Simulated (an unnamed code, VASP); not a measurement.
**BaO: VASP beside the unnamed code**

INCAR

```
SYSTEM = BaO
PREC = Accurate ; ENCUT = 1340
EDIFF = 1E-6 ; ISMEAR = 0
SIGMA = 0.01 ; LREAL = .FALSE.
LASPH = .TRUE. ; NELM = 120
ALGO = Normal ; ISIF = 2
LWAVE = .FALSE. ; LCHARG = .FALSE.
GGA = PE ; IVDW = 12
NBANDS = 15 ; GGA_COMPAT = .FALSE.
```

The input KPOINTS:

```
Automatic mesh
0
G
  8 8 8
  0 0 0
```

The input POSCAR:

```
BaO
1.0
    0.0000000000      2.7861883605      2.7861883605
    2.7861883605      0.0000000000      2.7861883605
    2.7861883605      2.7861883605      0.0000000000
Ba O
1 1
Direct
    0.0000000000      0.0000000000      0.0000000000
    0.5000000000      0.5000000000      0.5000000000
```

Input for the unnamed code:

```yaml
crystal:
  lattice:
    - [0.0, 2.7861883605054873, 2.7861883605054873]
    - [2.7861883605054873, 0.0, 2.7861883605054873]
    - [2.7861883605054873, 2.7861883605054873, 0.0]
  atoms:
    - { symbol: Ba, position: [0.0, 0.0, 0.0] }
    - { symbol: O, position: [0.5, 0.5, 0.5] }
basis:
  ecutwfc: 517.016338673772
kpoints:
  mp_grid:
    grid: [8, 8, 8]
hamiltonian:
  xc: pbe
  dispersion: d3bj
  pseudopotentials:
    kind: paw
scf:
  occupations:
    method: fixed
output:
  stress: true
```

Alike in both runs: task single point; functional PBE; dispersion D3(BJ); k mesh 8 × 8 × 8; no spin polarisation.

```csv
,VASP,unnamed code
version,VASP 6.6.1,unnamed code
potentials or method,"VASP PAW PBE potentials, release 64 (Ba_sv, O_h), cutoff 1340 eV","plane waves, PAW"
occupations,"gaussian, width 0.01 eV",fixed
valence electrons in the cell,16,16
```

|  | VASP | unnamed code | unnamed code less VASP |
| --- | --- | --- | --- |
| pressure (GPa) | -0.1 | -1.6 | -1.50 |

Spin-orbit coupling is off throughout.
